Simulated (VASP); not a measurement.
# Ta4N3 (P321) in VASP: single point with PBE

Aim: the single point of Ta4N3 with PBE.

All numbers are computed with VASP 6.6.1; they aren't measurements. Logs are shortened: lines on timing, memory, paths and dates and some standing lists are left out, and cuts for length are marked.

**1. The cell of the first run**

It takes space group P321 (No. 150, trigonal). The conventional cell has a = 4.335 Å, b = 4.335 Å, c = 6.133 Å, α = 90.00°, β = 90.00°, γ = 120.00°. Within 2.9 Å of Ta (site symmetry 3) lie 4 Ta at 2.23 to 2.58 Å and 3 N at 2.29 Å. Within 3.0 Å of Ta (site symmetry 3) lie 7 Ta at 2.23 to 2.96 Å and 3 N at 2.79 Å. Within 2.6 Å of N (site symmetry 2) lie 2 N at 2.00 Å and 2 Ta at 2.29 Å.

The cell was built from a structure type or drawn by symmetry, and may not be a known phase.

**2. Single point, PBE, collinear spin**

INCAR reads:

```
SYSTEM = Ta4N3
PREC = Accurate ; ENCUT = 600
EDIFF = 1E-6 ; ISMEAR = 0
SIGMA = 0.1 ; LREAL = .FALSE.
LASPH = .TRUE. ; NELM = 200
ALGO = Normal ; ISIF = 2
LWAVE = .FALSE. ; LCHARG = .FALSE.
ISPIN = 2 ; MAGMOM = 1 1 1 1 0 0 0
LORBIT = 11 ; LMAXMIX = 4
GGA = PE ; NBANDS = 42
GGA_COMPAT = .FALSE.
```

KPOINTS reads:

```
Automatic mesh
0
G
  6 6 4
  0 0 0
```

POSCAR reads:

```
Ta4N3
1.0
    4.3345991600      0.0000000000      0.0000000000
   -2.1672995800      3.7538729900      0.0000000000
    0.0000000000      0.0000000000      6.1334684700
Ta N
4 3
Direct
    0.3333333300      0.6666666700      0.7662773700
    0.6666666700      0.3333333300      0.2337226300
    0.3333333300      0.6666666700      0.1293070900
    0.6666666700      0.3333333300      0.8706929100
    0.7342656100      0.0000000000      0.5000000000
    0.0000000000      0.7342656100      0.5000000000
    0.2657343900      0.2657343900      0.5000000000
```

Potentials or basis: VASP PAW PBE potentials, release 64 (Ta_pv, N).

Run with:

```bash
$ cat potpaw_PBE.64/Ta_pv/POTCAR potpaw_PBE.64/N/POTCAR > POTCAR
$ mpirun -np 1 vasp_std > vasp.out
```

OUTCAR:

```text
SYSTEM = Ta4N3
   PREC = Accurate
   ENCUT = 600
   EDIFF = 1E-6
   ISMEAR = 0
   LREAL = .FALSE.
   LASPH = .TRUE.
   NELM = 200
   ISIF = 2
   ISPIN = 2
   LORBIT = 11
   GGA = PE

 ion  position               nearest neighbor table
   1  0.333  0.667  0.766-   3 2.23   6 2.29   5 2.29   7 2.29   4 2.58   4 2.58   4 2.58
   2  0.667  0.333  0.234-   4 2.23   5 2.29   6 2.29   7 2.29   3 2.58   3 2.58   3 2.58
   3  0.333  0.667  0.129-   1 2.23   2 2.58   2 2.58   2 2.58   4 2.96   4 2.96   4 2.96
   4  0.667  0.333  0.871-   2 2.23   1 2.58   1 2.58   1 2.58   3 2.96   3 2.96   3 2.96
   5  0.734  0.000  0.500-   2 2.29   1 2.29
   6  0.000  0.734  0.500-   1 2.29   2 2.29
   7  0.266  0.266  0.500-   2 2.29   1 2.29

  LATTYP: Found a hexagonal cell.
 ALAT       =     4.3345991600
 C/A-ratio  =     1.4150024590

  Lattice vectors:

 A1 = (   4.3345991600,   0.0000000000,   0.0000000000)
 A2 = (  -2.1672995800,   3.7538729900,   0.0000000000)
 A3 = (   0.0000000000,   0.0000000000,   6.1334684700)

Analysis of symmetry for initial positions (statically):
=====================================================================
 Subroutine PRICEL returns:
 Original cell was already a primitive cell.

 Routine SETGRP: Setting up the symmetry group for a
 hexagonal supercell.

 Subroutine GETGRP returns: Found  6 space group operations
 (whereof  6 operations were pure point group operations)
 out of a pool of 24 trial point group operations.

The static configuration has the point symmetry D_3 .

Analysis of symmetry for dynamics (positions and initial velocities):
=====================================================================
 Subroutine PRICEL returns:
 Original cell was already a primitive cell.

 Routine SETGRP: Setting up the symmetry group for a
 hexagonal supercell.

 Subroutine GETGRP returns: Found  6 space group operations
 (whereof  6 operations were pure point group operations)
 out of a pool of 24 trial point group operations.

The dynamic configuration has the point symmetry D_3 .

Analysis of structural, dynamic, and magnetic symmetry:
=====================================================================
 Subroutine PRICEL returns:
 Original cell was already a primitive cell.

 Routine SETGRP: Setting up the symmetry group for a
 hexagonal supercell.

 Subroutine GETGRP returns: Found  6 space group operations
 (whereof  6 operations were pure point group operations)
 out of a pool of 24 trial point group operations.

The overall configuration has the point symmetry D_3 .

 Subroutine INISYM returns: Found  6 space group operations
 (whereof  6 operations are pure point group operations),
 and found     1 'primitive' translations

----------------------------------------------------------------------------------------

                                     Primitive cell

  volume of cell :      99.8009

  direct lattice vectors                    reciprocal lattice vectors
     4.334599160  0.000000000  0.000000000     0.230701840  0.133195769  0.000000000
    -2.167299580  3.753872990  0.000000000     0.000000000  0.266391538  0.000000000
     0.000000000  0.000000000  6.133468470     0.000000000  0.000000000  0.163039886

  length of vectors
     4.334599160  4.334599162  6.133468470     0.266391538  0.266391538  0.163039886

  position of ions in fractional coordinates (direct lattice)
     0.333333330  0.666666670  0.766277370
     0.666666670  0.333333330  0.233722630
     0.333333330  0.666666670  0.129307090
     0.666666670  0.333333330  0.870692910
     0.734265610  0.000000000  0.500000000
     1.000000000  0.734265610  0.500000000
     0.265734390  0.265734390  0.500000000

  ion indices of the primitive-cell ions
   primitive index   ion index
                 1           1
                 2           2
                 3           3
                 4           4
[... 35 lines left out ...]
  0.500000  0.000000  0.000000      3.000000
  0.166667  0.166667  0.000000      6.000000
  0.333333  0.166667  0.000000     12.000000
[... 16 lines left out ...]
  0.333333  0.166667  0.500000     12.000000
  0.333333  0.333333  0.500000      2.000000
   k-points           NKPTS =     24   k-points in BZ     NKDIM =     24   number of bands    NBANDS=     42
   number of dos      NEDOS =    301   number of ions     NIONS =      7
   total plane-waves  NPLWV =  64800
   dimension x,y,z NGX =    36 NGY =   36 NGZ =   50
   dimension x,y,z NGXF=    72 NGYF=   72 NGZF=  100
   ions per type =               4   3
   NGX,Y,Z   is equivalent  to a cutoff of  13.81, 13.81, 13.55 a.u.
   NGXF,Y,Z  is equivalent  to a cutoff of  27.61, 27.61, 27.10 a.u.
 SYSTEM =  Ta4N3
   PREC   = accura    normal or accurate (medium, high low for compatibility)
   ISTART =      0    job   : 0-new  1-cont  2-samecut
   ICHARG =      2    charge: 1-file 2-atom 10-const
   ISPIN  =      2    spin polarized calculation?
   LNONCOLLINEAR =      F non collinear calculations
   LSORBIT =      F    spin-orbit coupling
   LASPH  =      T    aspherical Exc in radial PAW
   ENCUT  =  600.0 eV  44.10 Ry    6.64 a.u.   8.66  8.66 12.25*2*pi/ulx,y,z
   NELM   =    200;   NELMIN=  2; NELMDL= -5     # of ELM steps
   EDIFF  = 0.1E-05   stopping-criterion for ELM
   LREAL  =      F    real-space projection
   EDIFFG = 0.1E-04   stopping-criterion for IOM
   NSW    =      0    number of steps for IOM
   IBRION =     -1    ionic relax: 0-MD 1-quasi-New 2-CG
   NFREE  =      0    steps in history (QN), initial steepest desc. (CG)
   ISIF   =      2    stress and relaxation
   ISYM   =      2    0-nonsym 1-usesym 2-fastsym
   POTIM  = 0.5000    time-step for ionic-motion
   TEBEG  =    0.0;   TEEND  =   0.0 temperature during run
   PSTRESS=    0.0 pullay stress
   NELECT =      59.0000    total number of electrons
   NUPDOWN=      -1.0000    fix difference up-down
   EMIN   =  10.00;   EMAX   =-10.00  energy-range for DOS
   EFERMI =   0.00;   METHOD = LEGACY
   ISMEAR =     0;   SIGMA  =   0.10  broadening in eV -4-tet -1-fermi 0-gaus
   EFERMI_NEDOS =   21; number of points for ismear=-14 and -15
   IALGO  =     38    algorithm
   IMIX   =      4    mixing-type and parameters
     AMIX     =   0.40;   BMIX     =  1.00
     AMIX_MAG =   1.60;   BMIX_MAG =  1.00
  volume/ion in A,a.u.               =      14.26        96.21
  Fermi-wavevector in a.u.,A,eV,Ry     =   1.373981  2.596447 25.685389  1.887823
  Thomas-Fermi vector in A             =   2.499449
   LORBIT       =     11    0 simple, 1 ext, 2 COOP (PROOUT), +10 PAW based schemes
   GGA     = PE    functional components
   LHFCALC =     F    Hartree Fock is set to
   AEXX    =    0.0000 exact exchange contribution
   IVDW    =     0    specifies the selected vdW correction
   LEPSILON=     F    determine dielectric tensor
   LRPA    =     F    only Hartree local field effects (RPA)
 spin polarized calculation
 Gauss-broadening in eV      SIGMA  =   0.10
  energy-cutoff  :      600.00
  volume of cell :       99.80
 maximum number of plane-waves:      3350
 NGX is ok and might be reduce to    36
   NGX = 17   NGY = 17   NGZ = 25

 number of electron      58.9999997 magnetization      -0.0002719

 number of electron      58.9999997 magnetization       0.0001008

 Free energy of the ion-electron system (eV)
  ---------------------------------------------------
  ext. energy  EPLUGINS =         0.00000000
  ---------------------------------------------------
  free energy    TOTEN  =       -57.59299477 eV

  energy without entropy =      -57.56323565  energy(sigma->0) =      -57.57811521

 E-fermi :   4.9789     XC(G=0): -11.9484

 val. band max:        4.9222491983   @ k =   0.3333   0.1667   0.5000
 cond. band min:       4.9843141288   @ k =   0.5000   0.0000   0.0000
 fundamental gap:      0.0620649304
 Fermi energy:         4.9789372251

 spin component 1

 k-point     1 :       0.0000    0.0000    0.0000
  band No.  band energies     occupation
      1     -30.4782      1.00000
      2     -30.2255      1.00000
      3     -29.6217      1.00000
      4     -29.6217      1.00000
      5     -29.1606      1.00000
      6     -29.1606      1.00000
[... 1045 lines left out ...]
     40       9.1921      0.00000
     41      11.1540      0.00000
 Fermi energy:         4.9789372251

 spin component 2

 k-point     1 :       0.0000    0.0000    0.0000
  band No.  band energies     occupation
      1     -30.4783      1.00000
      2     -30.2255      1.00000
      3     -29.6218      1.00000
      4     -29.6218      1.00000
      5     -29.1607      1.00000
      6     -29.1607      1.00000
[... 1045 lines left out ...]
     40       9.1921      0.00000
     41      11.1540      0.00000
 [bands above 41 left out]

------------------------ aborting loop because EDIFF is reached ----------------------------------------

  FORCE on cell =-STRESS in cart. coord.  units (eV):
  Direction    XX          YY          ZZ          XY          YZ          ZX
  --------------------------------------------------------------------------------------
  -------------------------------------------------------------------------------------
  Total       11.6901966     11.6901966     19.2012586      0.0000000      0.0000000      0.0000000
  in kB      187.6712479    187.6712482    308.2518028      0.0000000      0.0000000      0.0000000
  external PRESSURE =     227.8647663 kB  Pullay stress =       0.0000000 kB

 VOLUME and BASIS-vectors are now :
 -----------------------------------------------------------------------------
  energy-cutoff  :      600.00
  volume of cell :       99.80
      direct lattice vectors                 reciprocal lattice vectors
     4.334599160  0.000000000  0.000000000     0.230701840  0.133195769  0.000000000
    -2.167299580  3.753872990  0.000000000     0.000000000  0.266391538  0.000000000
     0.000000000  0.000000000  6.133468470     0.000000000  0.000000000  0.163039886

 POSITION                                       TOTAL-FORCE (eV/Angst)
 -----------------------------------------------------------------------------------
     -0.00000      2.50258      4.69994        -0.000000     -0.000000    -11.451470
      2.16730      1.25129      1.43353        -0.000000     -0.000000     11.451470
     -0.00000      2.50258      0.79310        -0.000000     -0.000000      5.871503
      2.16730      1.25129      5.34037        -0.000000     -0.000000     -5.871503
      3.18275      0.00000      3.06673         0.535947     -0.000000     -0.000000
     -1.59137      2.75634      3.06673        -0.267974      0.464144     -0.000000
      0.57593      0.99753      3.06673        -0.267974     -0.464144     -0.000000
 -----------------------------------------------------------------------------------
    total drift:                               -0.000000     -0.000000     -0.000000

  FREE ENERGIE OF THE ION-ELECTRON SYSTEM (eV)
  ---------------------------------------------------
  free  energy   TOTEN  =       -57.5929947658 eV

  energy  without entropy=      -57.5632356486  energy(sigma->0) =      -57.57811521

 total charge

# of ion       s       p       d       tot
------------------------------------------
    1        0.413   6.161   2.731   9.305
    2        0.413   6.161   2.731   9.305
    3        0.420   6.111   2.852   9.384
    4        0.420   6.111   2.852   9.384
    5        1.332   2.099   0.000   3.431
    6        1.332   2.099   0.000   3.431
    7        1.332   2.099   0.000   3.431
--------------------------------------------------
tot          5.664  30.841  11.167  47.672

 magnetization (x)

# of ion       s       p       d       tot
------------------------------------------
    1        0.000  -0.000   0.000   0.000
    2        0.000  -0.000   0.000   0.000
    3        0.000  -0.000  -0.000  -0.000
    4        0.000  -0.000  -0.000  -0.000
    5        0.000   0.000   0.000   0.000
    6        0.000   0.000   0.000   0.000
    7        0.000   0.000   0.000   0.000
--------------------------------------------------
tot          0.000   0.000   0.000   0.000
```

Run time: 2.2 min. Hardware: 1 thread of Intel Xeon 6975P-C (Granite Rapids), shared host; peak memory 0.39 GiB.

What came out:

| Property | Result |
| --- | --- |
| Free energy | -57.5930 eV |
| Pressure | 22.8 GPa |
| Largest force | 11.451 eV/Å |
| Net moment | 0.00 μB per cell |
| Valence electrons inside the program's atomic spheres | Ta 9.30, 9.38 (each value once); N 3.43 |

Forces on the atoms (eV/Å):
```
Ta    0.000   0.000 -11.451
Ta    0.000   0.000  11.451
Ta    0.000   0.000   5.872
Ta    0.000   0.000  -5.872
N     0.536   0.000   0.000
N    -0.268   0.464   0.000
N    -0.268  -0.464   0.000
```

Caveat: the cell stands under pressure; spin-orbit coupling is left out, which moves the levels of the heavy elements; forces of over 1 eV/Å act on the atoms, so gaps and moduli don't describe the material at rest.
